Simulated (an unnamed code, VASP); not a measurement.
# Ba4AlAs: VASP beside the unnamed code

File INCAR:

```
SYSTEM = Ba4AlAs
ALGO = Normal ; EDIFF = 1E-7
EDIFFG = -0.04 ; ENCUT = 500
GGA = PE ; GGA_COMPAT = .False.
IBRION = 2 ; ISIF = 3
ISMEAR = 0 ; LASPH = .True.
LCHARG = .False. ; LREAL = .False.
LWAVE = .False. ; NELM = 120
NELMIN = 4 ; NSW = 90
PREC = Accurate ; SIGMA = 0.1
```

KPOINTS

```
k-points
0
Gamma
  4 4 4
  0 0 0
```

POSCAR

```
Ba4AlAs
1.0
    0.0000000000      4.3904850600      4.3904850600
    4.3904850600      0.0000000000      4.3904850600
    4.3904850600      4.3904850600      0.0000000000
Ba Al As
4 1 1
Direct
    0.3759208700      0.3759208700      0.8722373800
    0.8722373800      0.3759208700      0.3759208700
    0.3759208700      0.3759208700      0.3759208700
    0.3759208700      0.8722373800      0.3759208700
    0.0000000000      0.0000000000      0.0000000000
    0.7500000000      0.7500000000      0.7500000000
```

Input for the unnamed code:

```yaml
crystal:
  lattice:
    - [0.0, 4.39048506, 4.39048506]
    - [4.39048506, 0.0, 4.39048506]
    - [4.39048506, 4.39048506, 0.0]
  atoms:
    - { symbol: Ba, position: [0.37592087, 0.37592087, 0.87223738] }
    - { symbol: Ba, position: [0.87223738, 0.37592087, 0.37592087] }
    - { symbol: Ba, position: [0.37592087, 0.37592087, 0.37592087] }
    - { symbol: Ba, position: [0.37592087, 0.87223738, 0.37592087] }
    - { symbol: Al, position: [0.0, 0.0, 0.0] }
    - { symbol: As, position: [0.75, 0.75, 0.75] }
basis:
  ecutwfc: 420
kpoints:
  mp_grid: { grid: [4, 4, 4] }
hamiltonian:
  xc: pbe
scf:
  occupations: { method: gaussian, width: 0.1 }
  lower_state_search: "off"
output:
  forces: true
  stress: true
  eigenvalues: true
relax:
  adjacent_minimum: "off"
  f_tol: 0.04
  max_steps: 70
  cell: { stress_tol: 0.4 }
```

Change from the starting cell: species swapped into the TmCdCu4 type (F-43m, No. 216).

Alike in both runs: task relaxation of cell and atoms; functional PBE; k mesh 4 × 4 × 4; occupations gaussian, width 0.1 eV; no spin polarisation.

```csv
,VASP,unnamed code
version,VASP 6.6.1,unnamed code
potentials or method,"VASP PAW PBE potentials, release 64 (Ba_sv, Al, As), cutoff 500 eV","scalar-relativistic, plane waves, PAW"
valence electrons in the cell,48,58
```

|  | VASP | unnamed code | unnamed code less VASP |
| --- | --- | --- | --- |
| gap on the k mesh at the Fermi level, each at its own relaxed structure (eV) | none | none | - |
| relaxed volume (Å³/atom) | 40.93 | 39.46 | -1.471 |
| relaxed cell length with the largest relative difference (Å) | 7.029 | 6.944 | -0.0853 |

A gap of «none» marks a metal or a gap that the smearing closes. VASP's potentials hold 48 valence electrons a cell and the unnamed code's 58, so a difference there can come from the potentials and not from the codes.

Neither program's run includes spin-orbit coupling. Noted on VASP's run: the volume moved by over 15 %.

How long it took:

|  | VASP | unnamed code |
| --- | --- | --- |
| wall time | not given | 39 s |
| run on | 1 core | 1 thread |
| processor | AMD EPYC 7R43 (Zen 3) | Arm Neoverse V1 |
| launch command | `mpirun -np 1 vasp_std > vasp.out` | `dft run input.yaml --threads 1 --pin off --max-ram 2048MiB --backend cpu --events-out ev --progress --plain --runs-dir out` |

Each run was timed once on a host shared with other jobs, which can slow it. The unnamed code's time covers its whole relaxation, of 6 steps. The unnamed code was a development build. These times show the scale of the cost.
